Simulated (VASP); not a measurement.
# Pt in VASP: further runs, part 2 of 2

VASP 6.6.1. The steps go on from the part before.

## 3. Single point, r2SCAN+D3(BJ)

POSCAR reads:

```
Pt
1.0
    0.0000000000      2.6951100335      2.6951100335
    2.6951100335      0.0000000000      2.6951100335
    2.6951100335      2.6951100335      0.0000000000
Pt
2
Direct
   -0.1250000000     -0.1250000000     -0.1250000000
    0.1250000000      0.1250000000      0.1250000000
```

INCAR.step1 reads:

```
SYSTEM = Pt
PREC     = Accurate       ! precision mode
ENCUT    = 550            ! plane-wave cutoff, eV
ISMEAR   = -1             ! smearing method
SIGMA    = 0.05           ! smearing width, eV
LREAL    = .False.        ! projectors in reciprocal space
LASPH    = .True.         ! aspherical terms in the spheres
NELM     = 120            ! most SCF steps
NBANDS   = 17             ! bands
GGA      = PE             ! functional
ALGO     = Normal         ! electronic algorithm
EDIFF    = 1E-5           ! SCF threshold, eV
LWAVE    = .True.         ! write WAVECAR
LCHARG   = .False.        ! write CHGCAR
GGA_COMPAT= .False.
```

INCAR.step2 reads:

```
SYSTEM = Pt
PREC     = Accurate       ! precision mode
ENCUT    = 550            ! plane-wave cutoff, eV
EDIFF    = 1E-6           ! SCF threshold, eV
ISMEAR   = -1             ! smearing method
SIGMA    = 0.05           ! smearing width, eV
LREAL    = .False.        ! projectors in reciprocal space
LASPH    = .True.         ! aspherical terms in the spheres
NELM     = 120            ! most SCF steps
ALGO     = Normal         ! electronic algorithm
ISIF     = 2              ! what is computed and relaxed
LWAVE    = .False.        ! write WAVECAR
LCHARG   = .False.        ! write CHGCAR
METAGGA  = R2SCAN         ! meta-GGA
LMIXTAU  = .True.       
IVDW     = 12             ! dispersion correction
VDW_S6   = 1.0          
VDW_S8   = 0.78981345   
VDW_A1   = 0.49484001   
VDW_A2   = 5.73083694   
NBANDS   = 17             ! bands
ISTART   = 1            
GGA_COMPAT= .False.
```

KPOINTS reads:

```
regular mesh
0
Gamma
  10 10 10
  0 0 0
```

Potentials or basis: VASP PAW PBE potentials, release 64 (Pt).

Launch:

```
> cat potpaw_PBE.64/Pt/POTCAR > POTCAR
> cp INCAR.step1 INCAR
> mpirun -np 1 vasp_std > vasp.out
> cp INCAR.step2 INCAR
> mpirun -np 1 vasp_std > vasp.out
```

OUTCAR:

```text
SYSTEM = Pt
   PREC = Accurate
   ENCUT = 550
   EDIFF = 1E-6
   ISMEAR = -1
   LREAL = .False.
   LASPH = .True.
   NELM = 120
   ISIF = 2
   METAGGA = R2SCAN
   IVDW = 12
   ISTART = 1
 IVDW          = 12

 ion  position               nearest neighbor table
   1  0.875  0.875  0.875-   2 2.33   2 2.33   2 2.33   2 2.33
   2  0.125  0.125  0.125-   1 2.33   1 2.33   1 2.33   1 2.33

  LATTYP: Found a face centered cubic cell.
 ALAT       =     5.3902200670

  Lattice vectors:

 A1 = (   0.0000000000,   2.6951100335,   2.6951100335)
 A2 = (   2.6951100335,   0.0000000000,   2.6951100335)
 A3 = (   2.6951100335,   2.6951100335,   0.0000000000)

Analysis of symmetry for initial positions (statically):
=====================================================================
 Subroutine PRICEL returns:
 Original cell was already a primitive cell.

 Routine SETGRP: Setting up the symmetry group for a
 face centered cubic supercell.

 Subroutine GETGRP returns: Found 48 space group operations
 (whereof 12 operations were pure point group operations)
 out of a pool of 48 trial point group operations.

The static configuration has the point symmetry D_3d.
[... 162 lines left out ...]

 E-fermi :   7.7678     XC(G=0): -12.4406

 val. band max:        7.7450382945   @ k =  -0.4000   0.3000   0.0000
 cond. band min:       7.7854932764   @ k =  -0.4000   0.4000   0.1000
 fundamental gap:      0.0404549819
 Fermi energy:         7.7677569219

 k-point     1 :       0.0000    0.0000    0.0000
  band No.  band energies     occupation
      1      -1.1831      2.00000
      2       1.4364      2.00000
      3       1.4364      2.00000
      4       1.8735      2.00000
      5       1.8735      2.00000
      6       1.8735      2.00000
[... 457 lines left out ...]
      4       1.6651      2.00000
      5       2.5881      2.00000
      6       2.8359      2.00000
[... 9 lines left out ...]
     16      19.6961      0.00000
     17      25.4841      0.00000

 [... further k-points ...]

------------------------ aborting loop because EDIFF is reached ----------------------------------------

 Edisp (eV)   -0.56326

 E8    (eV) :    -0.2046

  FORCE on cell =-STRESS in cart. coord.  units (eV):
  Direction    XX          YY          ZZ          XY          YZ          ZX
  --------------------------------------------------------------------------------------
  -------------------------------------------------------------------------------------
  Total       8.45547     8.45547     8.45547    -0.00000     0.00000    -0.00000
  in kB     346.01016   346.01016   346.01016    -0.00000     0.00000    -0.00000
  external pressure =      346.01 kB  Pullay stress =        0.00 kB

 VOLUME and BASIS-vectors are now :
 -----------------------------------------------------------------------------
  energy-cutoff  :      550.00
  volume of cell :       39.15
      direct lattice vectors                 reciprocal lattice vectors
     0.000000000  2.695110033  2.695110033    -0.185521182  0.185521182  0.185521182
     2.695110033  0.000000000  2.695110033     0.185521182 -0.185521182  0.185521182
     2.695110033  2.695110033  0.000000000     0.185521182  0.185521182 -0.185521182

 POSITION                                       TOTAL-FORCE (eV/Angst)
 -----------------------------------------------------------------------------------
      4.71644      4.71644      4.71644         0.000000      0.000000      0.000000
      0.67378      0.67378      0.67378        -0.000000     -0.000000     -0.000000
 -----------------------------------------------------------------------------------
    total drift:                               -0.000000      0.000000      0.000000

  FREE ENERGIE OF THE ION-ELECTRON SYSTEM (eV)
  ---------------------------------------------------
  free  energy   TOTEN  =      -100.6096071704 eV

  energy  without entropy=     -100.5822081377  energy(sigma->0) =     -100.59590765
```

OUTCAR.step1:

```text
SYSTEM = Pt
   PREC = Accurate
   ENCUT = 550
   ISMEAR = -1
   LREAL = .False.
   LASPH = .True.
[... 703 lines left out ...]
      4.71644      4.71644      4.71644         0.000000      0.000000      0.000000
      0.67378      0.67378      0.67378        -0.000000     -0.000000     -0.000000
 -----------------------------------------------------------------------------------
    total drift:                               -0.000000      0.000000      0.000000

  FREE ENERGIE OF THE ION-ELECTRON SYSTEM (eV)
  ---------------------------------------------------
  free  energy   TOTEN  =        -9.1819419683 eV

  energy  without entropy=       -9.1538809430  energy(sigma->0) =       -9.16791146
```

OSZICAR.step1:

```text
N       E                     dE             d eps       ncg     rms          rms(c)
DAV:   1     0.105462543809E+03    0.10546E+03   -0.10447E+04  1598   0.115E+03
DAV:   2    -0.784505016709E+01   -0.11331E+03   -0.10718E+03  1742   0.239E+02
DAV:   3    -0.993060285877E+01   -0.20856E+01   -0.20715E+01  1904   0.328E+01
DAV:   4    -0.994639917898E+01   -0.15796E-01   -0.15794E-01  1909   0.291E+00
DAV:   5    -0.994664077448E+01   -0.24160E-03   -0.24159E-03  2000   0.374E-01    0.204E+01
DAV:   6    -0.927629753046E+01    0.67034E+00   -0.14439E+00  1888   0.904E+00    0.121E+01
DAV:   7    -0.919368543668E+01    0.82612E-01   -0.12641E-01  1972   0.260E+00    0.446E+00
DAV:   8    -0.918191888879E+01    0.11767E-01   -0.14223E-02  1784   0.824E-01    0.229E-01
DAV:   9    -0.918192232567E+01   -0.34369E-05   -0.31221E-04  1937   0.133E-01    0.926E-02
DAV:  10    -0.918194139450E+01   -0.19069E-04   -0.31119E-05  1995   0.415E-02    0.679E-03
DAV:  11    -0.918194196828E+01   -0.57378E-06   -0.52282E-07   954   0.519E-03
   1 F= -.91819420E+01 E0= -.91679115E+01  d E =-.280610E-01
```

Run time: 3.8 min. Hardware: 1 thread of Intel Xeon 8259CL, shared host; peak memory 0.19 GiB.

Results:

| Property | Result |
| --- | --- |
| Free energy | -100.6096 eV |
| Pressure | 34.6 GPa |
| Band gap on the k mesh | zero (bands 10 and 11 overlap by 0.79 eV) |
| Dispersion energy per atom | -0.282 eV |

Caveat: three body term missing; the cell stands under pressure; the PAW data sets were made with another functional, which shifts forces and pressure a little; spin-orbit coupling is left out, which moves the levels of the heavy elements.

## 4. Single point, r2SCAN (shortest bond scaled by 0.94)

POSCAR reads:

```
Pt
1.0
    0.0000000000      2.6951100335      2.6951100335
    2.6951100335      0.0000000000      2.6951100335
    2.6951100335      2.6951100335      0.0000000000
Pt
2
Direct
   -0.1475000000     -0.1175000000     -0.1175000000
    0.1475000000      0.1175000000      0.1175000000
```

INCAR.step1 reads:

```
SYSTEM = Pt
  PREC = Accurate
  ENCUT = 550
  ISMEAR = -1
  SIGMA = 0.05
  LREAL = .False.
  LASPH = .True.
  NELM = 120
  NBANDS = 17
  GGA = PE
  ALGO = Normal
  EDIFF = 1E-5
  LWAVE = .True.
  LCHARG = .False.
  GGA_COMPAT = .False.
```

INCAR.step2 reads:

```
SYSTEM = Pt
  PREC = Accurate
  ENCUT = 550
  EDIFF = 1E-6
  ISMEAR = -1
  SIGMA = 0.05
  LREAL = .False.
  LASPH = .True.
  NELM = 120
  ALGO = Normal
  ISIF = 2
  LWAVE = .False.
  LCHARG = .True.
  METAGGA = R2SCAN
  LMIXTAU = .True.
  LELF = .True.
  LVHAR = .True.
  NBANDS = 17
  ISTART = 1
  GGA_COMPAT = .False.
```

KPOINTS is that of step 3.

Launch:

```
> cat potpaw_PBE.64/Pt/POTCAR > POTCAR
> cp INCAR.step1 INCAR
> mpirun -np 1 vasp_std > vasp.out
> cp INCAR.step2 INCAR
> mpirun -np 1 vasp_std > vasp.out
```

It took 7.9 min on 1 thread of Intel Xeon 8259CL, shared host; peak memory 0.22 GiB.

Results (log left out):

| Quantity | Value |
| --- | --- |
| Free energy | -99.7993 eV |
| Pressure | 39.6 GPa |
| Largest force | 3.708 eV/Å |
| Band gap on the k mesh | zero (bands 10 and 11 overlap by 1.20 eV) |

Forces on the atoms (eV/Å):
```
Pt  -2.141  2.141  2.141
Pt   2.141 -2.141 -2.141
```

Stress tensor (GPa, compression positive):
```
 39.59 -14.13 -14.13
-14.13  39.59  14.13
-14.13  14.13  39.59
```

Levels at points of the mesh, in eV from the Fermi level:
```csv
k point,band 8,band 9,band 10,band 11,band 12,band 13
"(0.00, 0.00, 0.00)",-2.58,-2.58,-0.13,-0.13,11.38,11.84
"(0.50, 0.00, 0.00)",-2.13,-2.13,0.06,0.06,1.50,9.19
"(0.00, 0.50, 0.00)",-2.11,-1.72,-0.87,-0.72,0.80,8.88
"(0.50, 0.50, 0.00)",-3.17,-0.32,-0.09,1.45,1.51,3.95
```

Caveat: the cell differs from its parent crystal (shortest bond scaled by 0.94); the cell stands under pressure; the PAW data sets were made with another functional, which shifts forces and pressure a little; spin-orbit coupling is left out, which moves the levels of the heavy elements.

## 5. Overview

```csv
level,cell,gap on the mesh (eV),pressure (GPa)
r2SCAN,"as given, atomic positions A",none,36.8
r2SCAN+D3(BJ),"as given, atomic positions A",none,34.6
r2SCAN,"as given, atomic positions B",none,39.6
```

Alike in all rows: task single point; potentials or basis VASP PAW PBE potentials, release 64 (Pt); no spin polarisation; k mesh 10 × 10 × 10; cutoff (eV) 550; smearing fermi-dirac 0.05 eV.

Caveats: the cell stands under pressure; the PAW data sets were made with another functional, which shifts forces and pressure a little; spin-orbit coupling is left out, which moves the levels of the heavy elements; three body term missing (at least some runs).

Absolute energies hang on the potentials; compare differences alone.

The gap in the log of VASP goes by the Fermi energy; the results here count the filled bands.